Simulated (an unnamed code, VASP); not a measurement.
Two plane-wave programs on CaMg3S4

File POSCAR:

```
CaMg3S4
1.0
   -2.6604735812      2.6604735812      5.2378681077
    2.6604735812     -2.6604735812      5.2378681077
    2.6604735812      2.6604735812     -5.2378681077
Mg S Ca
3 4 1
Direct
    0.7500000000      0.2500000000      0.5000000000
    0.0000000000      0.0000000000      0.0000000000
    0.2500000000      0.7500000000      0.5000000000
    0.5000000000      0.0000000000      0.5000000000
    0.7613327032      0.7613327032      0.0000000000
    0.0000000000      0.5000000000      0.5000000000
    0.2386672968      0.2386672968      0.0000000000
    0.5000000000      0.5000000000      0.0000000000
```

INCAR.step1

```
SYSTEM = CaMg3S4
ALGO = Normal
EDIFF = 1E-4
ENCUT = 520
GGA = PE
ISMEAR = 0
LASPH = .True.
LCHARG = .False.
LREAL = .False.
LWAVE = .True.
NBANDS = 30
NELM = 100
PREC = Accurate
SIGMA = 0.01
```

INCAR.step2

```
SYSTEM = CaMg3S4
ALGO = Normal
EDIFF = 1E-6
ENCUT = 520
ISIF = 2
ISMEAR = 0
ISTART = 1
LASPH = .True.
LCHARG = .False.
LMIXTAU = .True.
LREAL = .False.
LWAVE = .False.
METAGGA = R2SCAN
NBANDS = 30
NELM = 100
PREC = Accurate
SIGMA = 0.01
```

The input KPOINTS:

```
k-points
0
Gamma
  6 6 6
  0 0 0
```

Input for the unnamed code:

```yaml
crystal:
  lattice:
    - [-2.6604735812, 2.6604735812, 5.2378681077]
    - [2.6604735812, -2.6604735812, 5.2378681077]
    - [2.6604735812, 2.6604735812, -5.2378681077]
  atoms:
    - { symbol: Mg, position: [0.75, 0.25, 0.5] }
    - { symbol: S, position: [0.5, 0.0, 0.5] }
    - { symbol: Mg, position: [0.0, 0.0, 0.0] }
    - { symbol: S, position: [0.7613327032, 0.7613327032, 0.0] }
    - { symbol: Mg, position: [0.25, 0.75, 0.5] }
    - { symbol: S, position: [0.0, 0.5, 0.5] }
    - { symbol: Ca, position: [0.5, 0.5, 0.0] }
    - { symbol: S, position: [0.2386672968, 0.2386672968, 0.0] }
kpoints:
  mp_grid: { grid: [6, 6, 6] }
hamiltonian:
  xc: r2scan
scf:
  occupations: { method: fixed }
  n_extra_bands: 6
output:
  forces: true
  stress: true
  eigenvalues: true
```

Alike in both runs: task single point; functional r2SCAN; k mesh 6 × 6 × 6; no spin polarisation.

```csv
,VASP,unnamed code
version,VASP 6.6.1,unnamed code
potentials or method,"VASP PAW PBE potentials, release 64 (Mg, S, Ca_sv)","plane waves, PAW"
plane-wave cutoff (eV),520,500
occupations,"gaussian, width 0.01 eV",fixed
valence electrons in the cell,40,64
```

```tsv
	VASP	unnamed code	unnamed code less VASP
gap on the k mesh at the Fermi level (eV)	3.13	3.17	+0.037
pressure (GPa)	2.2	2.4	+0.16
rms of the force components (eV/Å)	0.008	0.004	-0.0033
```

VASP's potentials were made for PBE, not for r2SCAN. VASP's potentials hold 40 valence electrons a cell and the unnamed code's 64, so a difference there can come from the potentials and not from the codes.

Run times:

|  | unnamed code | VASP |
| --- | --- | --- |
| wall time | 20 s | not given |
| run on | 2 threads | 1 core |
| processor | Arm Neoverse N1 | Intel Xeon 8259CL |
| launch command | `dft run input.yaml --threads 2 --pin off --max-ram 3686MiB --backend cpu --events-out ev --progress --plain --runs-dir out` | `mpirun -np 1 vasp_std > vasp.out` |

Each time is that of a single run on a host shared with other jobs, which can slow it. A time includes anything else that the run computed. The unnamed code was a development build.
